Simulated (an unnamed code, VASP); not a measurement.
Ca2SnN in VASP and in the unnamed code

```xyz
4
Lattice="2.6735 -2.9667 0.0000 2.6735 2.9667 0.0000 0.0000 0.0000 3.4049" Properties=species:S:1:pos:R:3 pbc="T T T"
Ca    0.0000    0.0000    1.7024
Ca    0.0000    0.0000    0.0000
Sn    2.6735    0.0000    1.7024
N     2.6735    0.0000    0.0000
```

Alike in both runs: task relaxation of cell and atoms; functional PBE; k mesh 4 × 4 × 6; occupations gaussian, width 0.1 eV; no spin polarisation.

|  | VASP | unnamed code |
| --- | --- | --- |
| version | VASP 6.6.1 | unnamed code |
| potentials or method | VASP PAW PBE potentials, release 64 (Ca_sv, Sn_d, N), cutoff 600 eV | scalar-relativistic, plane waves, PAW |
| valence electrons in the cell | 39 | 39 |

```tsv
	VASP	unnamed code	unnamed code less VASP
gap on the k mesh at the Fermi level, each at its own relaxed structure (eV)	none	none	-
relaxed volume (Å³/atom)	23.36	27.00	+3.643
relaxed length of the cell vector where the two differ most in proportion (Å)	5.841	6.659	+0.8175
```

A gap of «none» marks a metal or a gap that the smearing closes. One of these differences is far larger than is usual between the two programs; its cause wasn't traced.

The k mesh is coarse, so the values compare programs but aren't converged. Noted on VASP's run: the volume moved by over 15 %.

Wall times: PBE cell relaxation in the unnamed code, 61 s on one thread of AMD EPYC 7B13 (Zen 3). The times give a sense of scale, and aren't a controlled comparison. The hosts were shared with other jobs. The unnamed code was a development build.
